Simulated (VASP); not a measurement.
# GeSe (Pnma) in VASP: further runs, part 2 of 2

VASP 6.6.1. The steps go on from the part before.

## 3. Single point, RPBE+D3(BJ)

This run uses another cell than the first one, of 23.47 Å³/atom.

INCAR

```
PREC = Accurate
ENCUT = 500
EDIFF = 1E-6
ISMEAR = -1
SIGMA = 0.05
LREAL = False
LASPH = True
NELM = 120
ALGO = Normal
ISIF = 2
LWAVE = False
LCHARG = False
GGA = RP
IVDW = 12
NBANDS = 50
GGA_COMPAT = False
```

KPOINTS

```
Automatic mesh
0
Gamma
  3 7 6
```

POSCAR

```
GeSe
1.0
   10.9319899672      0.0000000000      0.0000000000
    0.0000000000      3.8702689226      0.0000000000
    0.0000000000      0.0000000000      4.4376381887
Se Ge
4 4
Direct
    0.1480000000      0.2500000000      0.5030000000
    0.6480000000      0.2500000000      0.9970000000
    0.3520000000      0.7500000000      0.0030000000
    0.8520000000      0.7500000000      0.4970000000
    0.8790000000      0.2500000000      0.1060000000
    0.3790000000      0.2500000000      0.3940000000
    0.6210000000      0.7500000000      0.6060000000
    0.1210000000      0.7500000000      0.8940000000
```

Potentials or basis: VASP PAW PBE potentials, release 64 (Se, Ge_d).

Command:

```console
> cat potpaw_PBE.64/Se/POTCAR potpaw_PBE.64/Ge_d/POTCAR > POTCAR
> mpirun -np 1 vasp_std > vasp.out
```

OUTCAR:

```text
PREC = Accurate
   ENCUT = 500
   EDIFF = 1E-6
   ISMEAR = -1
   LREAL = False
   LASPH = True
   NELM = 120
   ISIF = 2
   GGA = RP
   IVDW = 12
 IVDW          = 12

 ion  position               nearest neighbor table
   1  0.148  0.250  0.503-   6 2.57   8 2.62   8 2.62
   2  0.648  0.250  0.997-   5 2.57   7 2.62   7 2.62
   3  0.352  0.750  0.003-   8 2.57   6 2.62   6 2.62
   4  0.852  0.750  0.497-   7 2.57   5 2.62   5 2.62
   5  0.879  0.250  0.106-   2 2.57   4 2.62   4 2.62
   6  0.379  0.250  0.394-   1 2.57   3 2.62   3 2.62
   7  0.621  0.750  0.606-   4 2.57   2 2.62   2 2.62
   8  0.121  0.750  0.894-   3 2.57   1 2.62   1 2.62

  LATTYP: Found a simple orthorhombic cell.
 ALAT       =     3.8702689226
 B/A-ratio  =     1.1465968586
 C/A-ratio  =     2.8246073298

  Lattice vectors:

 A1 = (   0.0000000000,   3.8702689226,   0.0000000000)
 A2 = (   0.0000000000,   0.0000000000,   4.4376381887)
 A3 = (  10.9319899672,   0.0000000000,   0.0000000000)

Analysis of symmetry for initial positions (statically):
=====================================================================
 Subroutine PRICEL returns:
 Original cell was already a primitive cell.

 Routine SETGRP: Setting up the symmetry group for a
 simple orthorhombic supercell.

 Subroutine GETGRP returns: Found  8 space group operations
 (whereof  2 operations were pure point group operations)
 out of a pool of  8 trial point group operations.

The static configuration has the point symmetry S_2 .
 The point group associated with its full space group is D_2h.

Analysis of symmetry for dynamics (positions and initial velocities):
=====================================================================
 Subroutine PRICEL returns:
 Original cell was already a primitive cell.

 Routine SETGRP: Setting up the symmetry group for a
 simple orthorhombic supercell.

 Subroutine GETGRP returns: Found  8 space group operations
 (whereof  2 operations were pure point group operations)
 out of a pool of  8 trial point group operations.

The dynamic configuration has the point symmetry S_2 .
 The point group associated with its full space group is D_2h.

 Subroutine INISYM returns: Found  8 space group operations
 (whereof  2 operations are pure point group operations),
 and found     1 'primitive' translations

----------------------------------------------------------------------------------------

                                     Primitive cell

  volume of cell :     187.7553

  direct lattice vectors                    reciprocal lattice vectors
    10.931989967  0.000000000  0.000000000     0.091474654  0.000000000  0.000000000
     0.000000000  3.870268923  0.000000000     0.000000000  0.258379978  0.000000000
     0.000000000  0.000000000  4.437638189     0.000000000  0.000000000  0.225345095

  length of vectors
    10.931989967  3.870268923  4.437638189     0.091474654  0.258379978  0.225345095

  position of ions in fractional coordinates (direct lattice)
     0.148000000  0.250000000  0.503000000
     0.648000000  0.250000000  0.997000000
     0.352000000  0.750000000  0.003000000
     0.852000000  0.750000000  0.497000000
     0.879000000  0.250000000  0.106000000
     0.379000000  0.250000000  0.394000000
     0.621000000  0.750000000  0.606000000
     0.121000000  0.750000000  0.894000000

[... 61 lines left out ...]
  0.000000  0.428571  0.333333      4.000000
  0.333333  0.428571  0.333333      8.000000
 [... further k-points ...]
   k-points           NKPTS =     32   k-points in BZ     NKDIM =     32   number of bands    NBANDS=     50
   number of dos      NEDOS =    301   number of ions     NIONS =      8
   total plane-waves  NPLWV =  71680
   dimension x,y,z NGX =    80 NGY =   28 NGZ =   32
   dimension x,y,z NGXF=   160 NGYF=   56 NGZF=   64
   ions per type =               4   4
   NGX,Y,Z   is equivalent  to a cutoff of  12.17, 12.03, 11.99 a.u.
   NGXF,Y,Z  is equivalent  to a cutoff of  24.33, 24.05, 23.98 a.u.
 SYSTEM =  unknown system
   PREC   = accura    normal or accurate (medium, high low for compatibility)
   ISTART =      0    job   : 0-new  1-cont  2-samecut
   ICHARG =      2    charge: 1-file 2-atom 10-const
   ISPIN  =      1    spin polarized calculation?
   LNONCOLLINEAR =      F non collinear calculations
   LSORBIT =      F    spin-orbit coupling
   LASPH  =      T    aspherical Exc in radial PAW
   ENCUT  =  500.0 eV  36.75 Ry    6.06 a.u.  19.93  7.06  8.09*2*pi/ulx,y,z
   NELM   =    120;   NELMIN=  2; NELMDL= -5     # of ELM steps
   EDIFF  = 0.1E-05   stopping-criterion for ELM
   LREAL  =      F    real-space projection
   EDIFFG = 0.1E-04   stopping-criterion for IOM
   NSW    =      0    number of steps for IOM
   IBRION =     -1    ionic relax: 0-MD 1-quasi-New 2-CG
   NFREE  =      0    steps in history (QN), initial steepest desc. (CG)
   ISIF   =      2    stress and relaxation
   ISYM   =      2    0-nonsym 1-usesym 2-fastsym
   POTIM  = 0.5000    time-step for ionic-motion
   TEBEG  =    0.0;   TEEND  =   0.0 temperature during run
   PSTRESS=    0.0 pullay stress
   NELECT =      80.0000    total number of electrons
   NUPDOWN=      -1.0000    fix difference up-down
   EMIN   =  10.00;   EMAX   =-10.00  energy-range for DOS
   EFERMI =   0.00;   METHOD = LEGACY
   ISMEAR =    -1;   SIGMA  =   0.05  broadening in eV -4-tet -1-fermi 0-gaus
   EFERMI_NEDOS =   21; number of points for ismear=-14 and -15
   IALGO  =     38    algorithm
   IMIX   =      4    mixing-type and parameters
     AMIX     =   0.40;   BMIX     =  1.00
     AMIX_MAG =   1.60;   BMIX_MAG =  1.00
  volume/ion in A,a.u.               =      23.47       158.38
  Fermi-wavevector in a.u.,A,eV,Ry     =   1.231896  2.327946 20.647766  1.517568
  Thomas-Fermi vector in A             =   2.366688
   LORBIT       =      0    0 simple, 1 ext, 2 COOP (PROOUT), +10 PAW based schemes
   GGA     = RP    functional components
   LHFCALC =     F    Hartree Fock is set to
   AEXX    =    0.0000 exact exchange contribution
   IVDW    =    12    specifies the selected vdW correction
   LEPSILON=     F    determine dielectric tensor
   LRPA    =     F    only Hartree local field effects (RPA)
 non-spin polarized calculation
  energy-cutoff  :      500.00
  volume of cell :      187.76
 maximum number of plane-waves:      4794
 NGX is ok and might be reduce to    80
   NGX = 39   NGY = 15   NGZ = 17

 number of electron      80.0000048 magnetization

 Free energy of the ion-electron system (eV)
  ---------------------------------------------------
  ext. energy  EPLUGINS =         0.00000000
  ---------------------------------------------------
  free energy    TOTEN  =       -31.03493900 eV

  energy without entropy =      -31.03492323  energy(sigma->0) =      -31.03493112

 E-fermi :   4.6057     XC(G=0):  -9.7035

 val. band max:        4.2169167718   @ k =   0.0000   0.0000   0.3333
 cond. band min:       4.9662443808   @ k =   0.0000   0.0000   0.0000
 fundamental gap:      0.7493276090
 Fermi energy:         4.6056520704

 k-point     1 :       0.0000    0.0000    0.0000
  band No.  band energies     occupation
      1     -20.3819      2.00000
      2     -20.3805      2.00000
      3     -20.3798      2.00000
      4     -20.3785      2.00000
      5     -20.3784      2.00000
      6     -20.3782      2.00000
[... 1261 lines left out ...]
     49       9.1821      0.00000
     50       9.6072      0.00000

 [... further k-points ...]

------------------------ aborting loop because EDIFF is reached ----------------------------------------

 Edisp (eV)  -11.47269

 E8    (eV) :    -7.0457

  FORCE on cell =-STRESS in cart. coord.  units (eV):
  Direction    XX          YY          ZZ          XY          YZ          ZX
  --------------------------------------------------------------------------------------
  -------------------------------------------------------------------------------------
  Total      -4.32744    -4.66780    -4.83782     0.00000     0.00000     0.00000
  in kB     -36.92745   -39.83185   -41.28268     0.00000     0.00000     0.00000
  external pressure =      -39.35 kB  Pullay stress =        0.00 kB

 VOLUME and BASIS-vectors are now :
 -----------------------------------------------------------------------------
  energy-cutoff  :      500.00
  volume of cell :      187.76
      direct lattice vectors                 reciprocal lattice vectors
    10.931989967  0.000000000  0.000000000     0.091474654  0.000000000  0.000000000
     0.000000000  3.870268923  0.000000000     0.000000000  0.258379978  0.000000000
     0.000000000  0.000000000  4.437638189     0.000000000  0.000000000  0.225345095

 POSITION                                       TOTAL-FORCE (eV/Angst)
 -----------------------------------------------------------------------------------
      1.61793      0.96757      2.23213        -0.094026     -0.000000     -0.066406
      7.08393      0.96757      4.42433        -0.094026     -0.000000      0.066406
      3.84806      2.90270      0.01331         0.094026     -0.000000     -0.066406
      9.31406      2.90270      2.20551         0.094026     -0.000000      0.066406
      9.60922      0.96757      0.47039        -0.081245      0.000000     -0.011012
      4.14322      0.96757      1.74843        -0.081245     -0.000000      0.011012
      6.78877      2.90270      2.68921         0.081245      0.000000     -0.011012
      1.32277      2.90270      3.96725         0.081245     -0.000000      0.011012
 -----------------------------------------------------------------------------------
    total drift:                                0.000000     -0.000000      0.000000

  FREE ENERGIE OF THE ION-ELECTRON SYSTEM (eV)
  ---------------------------------------------------
  free  energy   TOTEN  =       -42.5076285615 eV

  energy  without entropy=      -42.5076128005  energy(sigma->0) =      -42.50762068
```

Run time: 4.2 min. Hardware: 1 thread of Oxide Virtual Turin-like, shared host; peak memory 0.35 GiB.

Results:

| Quantity | Value |
| --- | --- |
| Free energy | -42.5076 eV |
| Pressure | -3.9 GPa |
| Largest force | 0.115 eV/Å |
| Band gap on the k mesh | 0.75 eV (least direct gap 0.83 eV) |
| Dispersion energy per atom | -1.434 eV |

Forces on the atoms (eV/Å):
```
Se  -0.094  0.000 -0.066
Se  -0.094  0.000  0.066
Se   0.094  0.000 -0.066
Se   0.094  0.000  0.066
Ge  -0.081  0.000 -0.011
Ge  -0.081  0.000  0.011
Ge   0.081  0.000 -0.011
Ge   0.081  0.000  0.011
```

Stress tensor (GPa, compression positive):
```
-3.69  0.00  0.00
 0.00 -3.98  0.00
 0.00  0.00 -4.13
```

Levels at points of the mesh, in eV from the valence-band top:
| k point | band 38 | band 39 | band 40 | band 41 | band 42 | band 43 |
| --- | --- | --- | --- | --- | --- | --- |
| (0.00, 0.00, 0.00) | -1.04 | -0.75 | -0.08 | 0.75 | 2.75 | 2.76 |
| (0.00, 0.00, 0.50) | -0.95 | -0.37 | -0.37 | 1.38 | 1.38 | 2.05 |

Caveat: the cell stands under tension; the dispersion term is far too large for a dense solid, which distorts pressure and volume; the PAW data sets were made with another functional, which shifts forces and pressure a little. A k mesh can miss the band edges.

## 4. Single point, RPBE+D3(BJ)

This run uses another cell than the first one, of 23.92 Å³/atom.

INCAR

```
SYSTEM = GeSe
PREC = Accurate
ENCUT = 500
EDIFF = 1E-6
ISMEAR = -1
SIGMA = 0.05
LREAL = .False.
LASPH = .True.
NELM = 120
ALGO = Normal
ISIF = 2
LWAVE = .False.
LCHARG = .True.
GGA = RP
IVDW = 12
LELF = .True.
LVHAR = .True.
NBANDS = 50
GGA_COMPAT = .False.
```

KPOINTS

```
Automatic mesh
0
Gamma
  3 7 6
  0 0 0
```

POSCAR: that of step 3 with these lines changed.

```diff
@@ -2,5 +2,5 @@
 1.0
-   10.9319899672      0.0000000000      0.0000000000
-    0.0000000000      3.8702689226      0.0000000000
-    0.0000000000      0.0000000000      4.4376381887
+   11.0016223539      0.0000000000      0.0000000000
+    0.0000000000      3.8949209817      0.0000000000
+    0.0000000000      0.0000000000      4.4659041622
 Se Ge
```

Command:

```console
> cat potpaw_PBE.64/Se/POTCAR potpaw_PBE.64/Ge_d/POTCAR > POTCAR
> mpirun -np 1 vasp_std > vasp.out
```

Wall time 5.5 min (1 thread of Oxide Virtual Turin-like, shared host); peak memory 0.37 GiB.

The run converged. Its results:

```
Free energy                : -42.3815 eV
Pressure                   : -7.2 GPa
Largest force              : 0.116 eV/Å
Band gap on the k mesh     : 0.79 eV (least direct gap 0.87 eV)
Dispersion energy per atom : -1.413 eV
```

Forces on the atoms (eV/Å):
```
Se  -0.024  0.000 -0.013
Se  -0.024  0.000  0.013
Se   0.024  0.000 -0.013
Se   0.024  0.000  0.013
Ge  -0.111  0.000  0.033
Ge  -0.111  0.000 -0.033
Ge   0.111  0.000  0.033
Ge   0.111  0.000 -0.033
```

Stress tensor (GPa, compression positive):
```
-6.89  0.00  0.00
 0.00 -7.37  0.00
 0.00  0.00 -7.48
```

Levels at points of the mesh, in eV from the valence-band top:
```
           k point  band 36  band 37  band 38  band 39  band 40  band 41  band 42  band 43  band 44  band 45
(0.00, 0.00, 0.00)    -1.67    -1.20    -1.00    -0.72    -0.08     0.79     2.74     2.80     2.87     3.09
(0.00, 0.00, 0.50)    -1.28    -0.93    -0.93    -0.36    -0.36     1.38     1.38     2.01     2.01     2.17
```

Caveat: the cell stands under tension; the dispersion term is far too large for a dense solid, which distorts pressure and volume; the PAW data sets were made with another functional, which shifts forces and pressure a little.

## 5. Overview

| level | cell | gap on the mesh (eV) | pressure (GPa) | largest force (eV/Å) |
| --- | --- | --- | --- | --- |
| revPBE | a = 15.720, b = 3.940, c = 4.548 Å, 8 atoms, atomic positions A | 1.53 | 0.0 | 0.01 |
| RPBE+D3(BJ) | a = 10.932, b = 3.870, c = 4.438 Å, 8 atoms, atomic positions B | 0.75 | -3.9 | 0.12 |
| RPBE+D3(BJ) | a = 11.002, b = 3.895, c = 4.466 Å, 8 atoms, atomic positions B | 0.79 | -7.2 | 0.12 |

Alike in all rows: task single point; potentials or basis VASP PAW PBE potentials, release 64 (Se, Ge_d); no spin polarisation; k mesh 3 × 7 × 6; cutoff (eV) 500; smearing fermi-dirac 0.05 eV.

Caveats: the PAW data sets were made with another functional, which shifts forces and pressure a little; the cell stands under tension (at least some runs); the dispersion term is far too large for a dense solid, which distorts pressure and volume (at least some runs).

Total energies depend on the potentials used, so only differences within one code and one set of settings carry meaning.
